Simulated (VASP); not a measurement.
A run of VASP 6.6.1 is set up as follows.

The input POSCAR:

```
CoO
1.0
    2.8917294420      0.0000000000      0.0000000000
   -1.4458647210      2.5043111576      0.0000000000
    0.0000000000      0.0000000000      5.1596397638
Co O
2 2
Direct
    0.0000000000      0.0000000000      0.0000000000
    0.0000000000      0.0000000000      0.5000000000
    0.3333333333      0.6666666667      0.2500000000
    0.6666666667      0.3333333333      0.7500000000
```

File INCAR.step1:

```
SYSTEM = CoO
PREC = Accurate
ENCUT = 520
ISMEAR = 0
SIGMA = 0.1
LREAL = .FALSE.
LASPH = .TRUE.
NELM = 100
NBANDS = 23
GGA = PE
ALGO = Normal
EDIFF = 1E-4
LWAVE = .TRUE.
LCHARG = .FALSE.
```

Contents of INCAR.step2:

```
SYSTEM = CoO
PREC = Accurate
ENCUT = 520
EDIFF = 1E-6
ISMEAR = 0
SIGMA = 0.1
LREAL = .FALSE.
LASPH = .TRUE.
NELM = 100
ALGO = Normal
ISIF = 2
LWAVE = .FALSE.
LCHARG = .FALSE.
METAGGA = R2SCAN
LMIXTAU = .TRUE.
NBANDS = 23
ISTART = 1
```

Contents of KPOINTS:

```
Automatic mesh
0
G
  18 18 8
  0 0 0
```

Potentials or basis: VASP PAW PBE potentials, release 64 (Co, O).

Command:

```sh
$ cat potpaw_PBE.64/Co/POTCAR potpaw_PBE.64/O/POTCAR > POTCAR
$ cp INCAR.step1 INCAR
$ mpirun -np 1 vasp_std > vasp.out
$ cp INCAR.step2 INCAR
$ mpirun -np 1 vasp_std > vasp.out
```

(1) Predict the band gap on the k mesh.

(2) What does it give for the pressure?

## Answers

(1) zero (bands 15 and 16 overlap by 1.00 eV).

(2) -20.8 GPa.

Caveat: the cell stands under tension; the PAW data sets were made with another functional, which shifts forces and pressure a little; the run has no spin polarisation; semilocal functionals often make such compounds metallic where correlation or magnetic order opens a gap, which also shifts bond lengths.

The r2SCAN single point behind this (4 atoms in its input) took 9.3 min on one MPI rank of AMD EPYC 7R43 (Zen 3). The host was shared, so the time is rough.
